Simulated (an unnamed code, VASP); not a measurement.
Two plane-wave programs on Li2GaOsC6N6

```xyz
16
Lattice="0.0000 5.2269 5.2269 5.2269 0.0000 5.2269 5.2269 5.2269 0.0000" Properties=species:S:1:pos:R:3 pbc="T T T"
Li    2.6134    2.6134    2.6134
Li    7.8403    7.8403    7.8403
Ga    5.2269    5.2269    5.2269
Os    0.0000    0.0000    0.0000
C     2.0187    5.2269    5.2269
C     5.2269    2.0187    5.2269
C     5.2269    5.2269    2.0187
C     8.4351    5.2269    5.2269
C     5.2269    8.4351    5.2269
C     5.2269    5.2269    8.4351
N     3.1933    5.2269    5.2269
N     5.2269    3.1933    5.2269
N     5.2269    5.2269    3.1933
N     7.2605    5.2269    5.2269
N     5.2269    7.2605    5.2269
N     5.2269    5.2269    7.2605
```

Alike in both runs: functional PBE; k mesh 4 × 4 × 4; occupations gaussian, width 0.1 eV; collinear spin.

The unnamed code relaxed the structure, and its values are those at the end. VASP's run is a single point on that final structure, the one shown.

|  | VASP | unnamed code |
| --- | --- | --- |
| version | VASP 6.6.1 | unnamed code |
| potentials or method | VASP PAW PBE potentials, release 64 (Li_sv, Ga_d, Os_sv_GW, C, N) | scalar-relativistic, plane waves, PAW |
| plane-wave cutoff (eV) | 880 | 420 |
| valence electrons in the cell | 89 | 89 |

The unnamed code gave:

```
gap on the k mesh at the Fermi level (eV) : none
pressure (GPa)                            : 0.0
rms of the force components (eV/Å)        : 0.001
net moment per atom (μB)                  : 0.00
```

**Question.** Which values does VASP return?

**Answer.** gap on the k mesh at the Fermi level (eV): none; pressure (GPa): 0.4; rms of the force components (eV/Å): 0.172; net moment per atom (μB): 0.00.

A gap of «none» marks a metal or a gap that the smearing closes. One of these differences is far larger than is usual between the two programs; its cause wasn't traced. With one functional, cell and mesh, what is left measures potentials, basis and numerics. The unnamed code's warnings: seeded moment not kept.

Spin-orbit coupling is off throughout. Noted on VASP's run: the standard files for N, O and F lose accuracy on very short bonds.

Run times:

|  | unnamed code | VASP |
| --- | --- | --- |
| wall time | 118 s | not given |
| run on | 1 thread | 1 core |
| processor | AMD EPYC 7R13 (Zen 3) | Intel Xeon 6975P-C (Granite Rapids) |
| launch command | `dft run input.yaml --threads 1 --pin off --max-ram 2560MiB --backend cpu --events-out ev --progress --plain --runs-dir out` | `mpirun -np 1 vasp_std > vasp.out` |

Each run was timed once on a shared host, so it is rough. The unnamed code's time covers its whole relaxation, of 7 steps. The unnamed code was a development build. These times show the scale of the cost.
